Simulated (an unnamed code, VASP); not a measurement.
# Ti in VASP and in the unnamed code

POSCAR

```
Ti
1.0
    2.9358214175      0.0000000000      0.0000000000
   -1.4679107088      2.5424959285      0.0000000000
    0.0000000000      0.0000000000      9.2734582503
Ti
4
Direct
    0.0000000000      0.0000000000      0.0000000000
    0.3333333333      0.6666666667      0.2500000000
    0.0000000000      0.0000000000      0.5000000000
    0.6666666667      0.3333333333      0.7500000000
```

INCAR.step1

```
PREC = Accurate ; ENCUT = 550
ISMEAR = 0 ; SIGMA = 0.1
LREAL = False ; LASPH = True
NELM = 120 ; GGA = PE
ALGO = Normal ; EDIFF = 1E-5
LWAVE = True ; LCHARG = False
GGA_COMPAT = False ; IBRION = 2
ISIF = 3 ; EDIFFG = -0.005
NELMIN = 4 ; NSW = 100
KPAR = 4
```

File INCAR.step2:

```
PREC = Accurate ; ENCUT = 550
EDIFF = 1E-7 ; ISMEAR = 0
SIGMA = 0.1 ; LREAL = False
LASPH = True ; NELM = 120
ALGO = Normal ; ISIF = 3
LWAVE = False ; LCHARG = False
METAGGA = R2SCAN ; LMIXTAU = True
IBRION = 2 ; NSW = 65
EDIFFG = -0.01 ; ISTART = 1
GGA_COMPAT = False ; NELMIN = 4
KPAR = 4
```

The input KPOINTS:

```
Automatic mesh
0
Gamma
  18 18 5
```

Input for the unnamed code:

```yaml
crystal:
  lattice:
    - [2.9358214175, 0.0, 0.0]
    - [-1.4679107088, 2.5424959285, 0.0]
    - [0.0, 0.0, 9.2734582503]
  atoms:
    - { symbol: Ti, position: [0.0, 0.0, 0.0] }
    - { symbol: Ti, position: [0.3333333333, 0.6666666667, 0.25] }
    - { symbol: Ti, position: [0.0, 0.0, 0.5] }
    - { symbol: Ti, position: [0.6666666667, 0.3333333333, 0.75] }
basis:
  ecutwfc: 500
kpoints:
  mp_grid: { grid: [18, 18, 5] }
hamiltonian:
  xc: r2scan
scf:
  occupations: { method: gaussian, width: 0.1 }
output:
  forces: true
  stress: true
  eigenvalues: true
  populations: true
relax:
  adjacent_minimum: "off"
  f_tol: 0.01
  max_steps: 45
  cell: { stress_tol: 0.05 }
```

Alike in both runs: task relaxation of cell and atoms; functional r2SCAN; k mesh 18 × 18 × 5; occupations gaussian, width 0.1 eV; no spin polarisation.

|  | VASP | unnamed code |
| --- | --- | --- |
| version | VASP 6.6.1 | unnamed code |
| potentials or method | VASP PAW PBE potentials, release 64 (Ti_sv) | scalar-relativistic, plane waves, PAW |
| plane-wave cutoff (eV) | 550 | 500 |
| valence electrons in the cell | 48 | 48 |

```tsv
	VASP	unnamed code	unnamed code less VASP
gap on the k mesh at the Fermi level, each at its own relaxed structure (eV)	none	none	-
relaxed volume (Å³/atom)	17.48	17.41	-0.070
relaxed length of the cell vector where the two differ most in proportion (Å)	2.935	2.931	-0.0042
```

VASP's potentials were made for PBE, not for r2SCAN. A gap of «none» marks a metal or a gap that the smearing closes.

Cost of the runs:

|  | VASP | unnamed code |
| --- | --- | --- |
| wall time | not given | 56 s |
| run on | 4 cores (one MPI rank each) | 1 thread |
| processor | virtual AMD Turin | Intel Xeon 6975P-C (Granite Rapids) |
| launch command | `mpirun -np 4 vasp_std > vasp.out` | `dft run input.yaml --threads 1 --pin off --max-ram 2560MiB --backend cpu --events-out ev --progress --plain --runs-dir out` |

Each time is that of a single run on a host shared with other jobs, which can slow it. The unnamed code's time covers its whole relaxation, of 5 steps. The unnamed code was a development build.
